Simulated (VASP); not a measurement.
# Cu (Fm-3m) in VASP: single point with PBEsol

Aim: the single point of Cu with PBEsol.

All numbers are computed with VASP 6.6.1; they aren't measurements. Logs are shortened: lines on timing, memory, paths and dates and some standing lists are left out, and cuts for length are marked.

**1. The cell of the first run**

It takes space group Fm-3m (No. 225, cubic). The conventional cell has a = 3.564 Å, b = 3.564 Å, c = 3.564 Å, α = 90.00°, β = 90.00°, γ = 90.00°. Within 3.3 Å of Cu (site symmetry m-3m) lie 12 Cu at 2.52 Å.

**2. Single point, PBEsol**

Contents of POSCAR:

```
Cu
1.0
    0.0000000000      1.7817910589      1.7817910589
    1.7817910589      0.0000000000      1.7817910589
    1.7817910589      1.7817910589      0.0000000000
Cu
1
Direct
    0.0000000000      0.0000000000      0.0000000000
```

Contents of INCAR.step1:

```
SYSTEM = Cu
  PREC = Accurate
  ENCUT = 520
  EDIFF = 1E-6
  ISMEAR = 0
  SIGMA = 0.1
  LREAL = .FALSE.
  LASPH = .TRUE.
  NELM = 120
  ALGO = Normal
  ISIF = 2
  LWAVE = .FALSE.
  LCHARG = .TRUE.
  LMAXMIX = 4
  GGA = PS
  NBANDS = 12
  GGA_COMPAT = .FALSE.
  NEDOS = 2001
  LORBIT = 11
```

Contents of KPOINTS.step1:

```
Automatic mesh
0
G
  20 20 20
  0 0 0
```

Contents of INCAR.step2:

```
SYSTEM = Cu
  PREC = Accurate
  ENCUT = 520
  EDIFF = 1E-6
  ISMEAR = -5
  SIGMA = 0.1
  LREAL = .FALSE.
  LASPH = .TRUE.
  NELM = 120
  ALGO = Normal
  ISIF = 2
  LWAVE = .FALSE.
  LCHARG = .FALSE.
  LMAXMIX = 4
  GGA = PS
  LORBIT = 10
  NEDOS = 1001
  ICHARG = 11
  GGA_COMPAT = .FALSE.
```

Contents of KPOINTS.step2:

```
Automatic mesh
0
G
  30 30 30
  0 0 0
```

Potentials or basis: VASP PAW PBE potentials, release 64 (Cu).

Launch:

```bash
> cat potpaw_PBE.64/Cu/POTCAR > POTCAR
> cp INCAR.step1 INCAR
> cp KPOINTS.step1 KPOINTS
> mpirun -np 1 vasp_std > vasp.out
> cp INCAR.step2 INCAR
> cp KPOINTS.step2 KPOINTS
> mpirun -np 1 vasp_std > vasp.out
```

OUTCAR:

```text
SYSTEM = Cu
   PREC = Accurate
   ENCUT = 520
   EDIFF = 1E-6
   ISMEAR = -5
   LREAL = .FALSE.
   LASPH = .TRUE.
   NELM = 120
   ISIF = 2
   GGA = PS
   LORBIT = 10
   ICHARG = 11

 ion  position               nearest neighbor table
   1  0.000  0.000  0.000-

  LATTYP: Found a face centered cubic cell.
 ALAT       =     3.5635821178

  Lattice vectors:

 A1 = (   0.0000000000,   1.7817910589,   1.7817910589)
 A2 = (   1.7817910589,   0.0000000000,   1.7817910589)
 A3 = (   1.7817910589,   1.7817910589,   0.0000000000)

Analysis of symmetry for initial positions (statically):
=====================================================================
 Subroutine PRICEL returns:
 Original cell was already a primitive cell.

 Routine SETGRP: Setting up the symmetry group for a
 face centered cubic supercell.

 Subroutine GETGRP returns: Found 48 space group operations
 (whereof 48 operations were pure point group operations)
 out of a pool of 48 trial point group operations.

The static configuration has the point symmetry O_h .

Analysis of symmetry for dynamics (positions and initial velocities):
=====================================================================
 Subroutine PRICEL returns:
 Original cell was already a primitive cell.

 Routine SETGRP: Setting up the symmetry group for a
 face centered cubic supercell.

 Subroutine GETGRP returns: Found 48 space group operations
 (whereof 48 operations were pure point group operations)
 out of a pool of 48 trial point group operations.

The dynamic configuration has the point symmetry O_h .

 Subroutine INISYM returns: Found 48 space group operations
 (whereof 48 operations are pure point group operations),
 and found     1 'primitive' translations

----------------------------------------------------------------------------------------

                                     Primitive cell

  volume of cell :      11.3136

  direct lattice vectors                    reciprocal lattice vectors
     0.000000000  1.781791059  1.781791059    -0.280616516  0.280616516  0.280616516
     1.781791059  0.000000000  1.781791059     0.280616516 -0.280616516  0.280616516
     1.781791059  1.781791059  0.000000000     0.280616516  0.280616516 -0.280616516

  length of vectors
     2.519833081  2.519833081  2.519833081     0.486042064  0.486042064  0.486042064

  position of ions in fractional coordinates (direct lattice)
     0.000000000  0.000000000  0.000000000

  ion indices of the primitive-cell ions
   primitive index   ion index
                 1           1

----------------------------------------------------------------------------------------

 KPOINTS: Automatic mesh

Automatic generation of k-mesh.
 Grid dimensions read from file:
 generate k-points for:   30   30   30

 Generating k-lattice:

  Cartesian coordinates                     Fractional coordinates (reciprocal lattice)
    -0.009353884  0.009353884  0.009353884     0.033333333  0.000000000  0.000000000
     0.009353884 -0.009353884  0.009353884     0.000000000  0.033333333  0.000000000
     0.009353884  0.009353884 -0.009353884     0.000000000  0.000000000  0.033333333

  Length of vectors
     0.016201402  0.016201402  0.016201402

  Shift w.r.t. Gamma in fractional coordinates (k-lattice)
     0.000000000  0.000000000  0.000000000

 TETIRR: Found   3593 inequivalent tetrahedra from   162000

 Subroutine IBZKPT returns following result:
 ===========================================

 Found    752 irreducible k-points:

 Following reciprocal coordinates:
            Coordinates               Weight
  0.000000  0.000000  0.000000      1.000000
  0.033333  0.000000  0.000000      8.000000
  0.066667  0.000000  0.000000      8.000000
  0.100000  0.000000  0.000000      8.000000
  0.133333  0.000000  0.000000      8.000000
  0.166667  0.000000  0.000000      8.000000
[... 16 lines left out ...]
  0.233333  0.033333  0.000000     24.000000
  0.266667  0.033333  0.000000     24.000000
 [... further k-points ...]
   k-points           NKPTS =    752   k-points in BZ     NKDIM =    752   number of bands    NBANDS=      9
   number of dos      NEDOS =   1001   number of ions     NIONS =      1
   total plane-waves  NPLWV =   8000
   dimension x,y,z NGX =    20 NGY =   20 NGZ =   20
   dimension x,y,z NGXF=    40 NGYF=   40 NGZF=   40
   ions per type =               1
   NGX,Y,Z   is equivalent  to a cutoff of  13.19, 13.19, 13.19 a.u.
   NGXF,Y,Z  is equivalent  to a cutoff of  26.39, 26.39, 26.39 a.u.
 SYSTEM =  Cu
   PREC   = accura    normal or accurate (medium, high low for compatibility)
   ISTART =      0    job   : 0-new  1-cont  2-samecut
   ICHARG =     11    charge: 1-file 2-atom 10-const
   ISPIN  =      1    spin polarized calculation?
   LNONCOLLINEAR =      F non collinear calculations
   LSORBIT =      F    spin-orbit coupling
   LASPH  =      T    aspherical Exc in radial PAW
   ENCUT  =  520.0 eV  38.22 Ry    6.18 a.u.   4.69  4.69  4.69*2*pi/ulx,y,z
   NELM   =    120;   NELMIN=  2; NELMDL=  0     # of ELM steps
   EDIFF  = 0.1E-05   stopping-criterion for ELM
   LREAL  =      F    real-space projection
   EDIFFG = 0.1E-04   stopping-criterion for IOM
   NSW    =      0    number of steps for IOM
   IBRION =     -1    ionic relax: 0-MD 1-quasi-New 2-CG
   NFREE  =      0    steps in history (QN), initial steepest desc. (CG)
   ISIF   =      2    stress and relaxation
   ISYM   =      2    0-nonsym 1-usesym 2-fastsym
   POTIM  = 0.5000    time-step for ionic-motion
   TEBEG  =    0.0;   TEEND  =   0.0 temperature during run
   PSTRESS=    0.0 pullay stress
   NELECT =      11.0000    total number of electrons
   NUPDOWN=      -1.0000    fix difference up-down
   EMIN   =  10.00;   EMAX   =-10.00  energy-range for DOS
   EFERMI =   0.00;   METHOD = LEGACY
   ISMEAR =    -5;   SIGMA  =   0.10  broadening in eV -4-tet -1-fermi 0-gaus
   EFERMI_NEDOS =   21; number of points for ismear=-14 and -15
   IALGO  =     38    algorithm
   IMIX   =      4    mixing-type and parameters
     AMIX     =   0.40;   BMIX     =  1.00
     AMIX_MAG =   1.60;   BMIX_MAG =  1.00
  volume/ion in A,a.u.               =      11.31        76.35
  Fermi-wavevector in a.u.,A,eV,Ry     =   1.621831  3.064816 35.787895  2.630336
  Thomas-Fermi vector in A             =   2.715543
   LORBIT       =     10    0 simple, 1 ext, 2 COOP (PROOUT), +10 PAW based schemes
   GGA     = PS    functional components
   LHFCALC =     F    Hartree Fock is set to
   AEXX    =    0.0000 exact exchange contribution
   IVDW    =     0    specifies the selected vdW correction
   LEPSILON=     F    determine dielectric tensor
   LRPA    =     F    only Hartree local field effects (RPA)
 non-spin polarized calculation
 Fermi weights with tetrahedron method with Bloechl corrections
  energy-cutoff  :      520.00
  volume of cell :       11.31
 maximum number of plane-waves:       322

 number of electron      11.0000013 magnetization

 Free energy of the ion-electron system (eV)
  ---------------------------------------------------
  ext. energy  EPLUGINS =         0.00000000
  ---------------------------------------------------
  free energy    TOTEN  =        -4.30845914 eV

  energy without entropy =       -4.30845914  energy(sigma->0) =       -4.30845914

 E-fermi :   7.9672     XC(G=0): -13.1605

 val. band max:        7.9893951556   @ k =  -0.4667   0.1000   0.0000
 cond. band min:       7.9637208388   @ k =   0.5000   0.2667   0.1000
 fundamental gap:     -0.0256743168
 Fermi energy:         7.9672190297

 k-point     1 :       0.0000    0.0000    0.0000
  band No.  band energies     occupation
      1      -1.7790      2.00000
      2       4.7827      2.00000
      3       4.7827      2.00000
      4       4.7827      2.00000
      5       5.6722      2.00000
      6       5.6722      2.00000
      7      30.8693      0.00000
      8      33.8199      0.00000
      9      33.8201      0.00000

 k-point     2 :       0.0333    0.0000    0.0000
  band No.  band energies     occupation
      1      -1.7371      2.00000
      2       4.7732      2.00000
      3       4.7911      2.00000
      4       4.7911      2.00000
      5       5.6686      2.00000
      6       5.6686      2.00000
      7      30.6965      0.00000
      8      33.0532      0.00000
      9      33.6723      0.00000

 k-point     3 :       0.0667    0.0000    0.0000
  band No.  band energies     occupation
      1      -1.6120      2.00000
      2       4.7456      2.00000
      3       4.8152      2.00000
      4       4.8152      2.00000
      5       5.6592      2.00000
      6       5.6592      2.00000
      7      29.9257      0.00000
      8      32.1265      0.00000
      9      33.3208      0.00000

 k-point     4 :       0.1000    0.0000    0.0000
  band No.  band energies     occupation
      1      -1.4053      2.00000
      2       4.7028      2.00000
      3       4.8514      2.00000
      4       4.8514      2.00000
      5       5.6473      2.00000
      6       5.6473      2.00000
      7      28.4662      0.00000
      8      31.7390      0.00000
      9      32.9102      0.00000
[... 205 lines left out ...]
 k-point    22 :       0.2000    0.0333    0.0000
  band No.  band energies     occupation
      1      -0.4476      2.00000
      2       4.5407      2.00000
      3       4.9573      2.00000
      4       4.9609      2.00000
      5       5.5980      2.00000
      6       5.7167      2.00000
      7      23.8633      0.00000
      8      30.7699      0.00000
      9      30.8343      0.00000

 k-point    23 :       0.2333    0.0333    0.0000
  band No.  band energies     occupation
      1       0.0165      2.00000
      2       4.4990      2.00000
      3       4.9635      2.00000
      4       4.9707      2.00000
      5       5.6428      2.00000
      6       5.7653      2.00000
      7      22.1458      0.00000
      8      30.5152      0.00000
      9      30.5297      0.00000

 k-point    24 :       0.2667    0.0333    0.0000
  band No.  band energies     occupation
      1       0.5242      2.00000
      2       4.4863      2.00000
      3       4.9465      2.00000
      4       4.9606      2.00000
      5       5.7199      2.00000
      6       5.8359      2.00000
      7      20.4768      0.00000
      8      30.2546      0.00000
      9      30.2850      0.00000

 [... further k-points ...]
[... 5 lines left out ...]
  --------------------------------------------------------------------------------------
  -------------------------------------------------------------------------------------
  Total       -0.0517716     -0.0517716     -0.0517716     -0.0000000      0.0000000      0.0000000
  in kB       -7.3316535     -7.3316535     -7.3316535     -0.0000000      0.0000000      0.0000000
  external PRESSURE =      -7.3316535 kB  Pullay stress =       0.0000000 kB

 VOLUME and BASIS-vectors are now :
 -----------------------------------------------------------------------------
  energy-cutoff  :      520.00
  volume of cell :       11.31
      direct lattice vectors                 reciprocal lattice vectors
     0.000000000  1.781791059  1.781791059    -0.280616516  0.280616516  0.280616516
     1.781791059  0.000000000  1.781791059     0.280616516 -0.280616516  0.280616516
     1.781791059  1.781791059  0.000000000     0.280616516  0.280616516 -0.280616516

 POSITION                                       TOTAL-FORCE (eV/Angst)
 -----------------------------------------------------------------------------------
      0.00000      0.00000      0.00000         0.000000      0.000000      0.000000
 -----------------------------------------------------------------------------------
    total drift:                                0.000000      0.000000     -0.000000

  FREE ENERGIE OF THE ION-ELECTRON SYSTEM (eV)
  ---------------------------------------------------
  free  energy   TOTEN  =        -4.3084591392 eV

  energy  without entropy=       -4.3084591392  energy(sigma->0) =       -4.30845914

 total charge

# of ion       s       p       d       tot
------------------------------------------
    1        0.465   0.418   9.171  10.054
```

Wall time 47 s (1 thread of Intel Xeon 8481C, shared host); peak memory 0.19 GiB.

Results:

```
Valence electrons inside the program's atomic spheres : Cu 10.05
```

Caveat: the PAW data sets were made with another functional, which shifts forces and pressure a little.
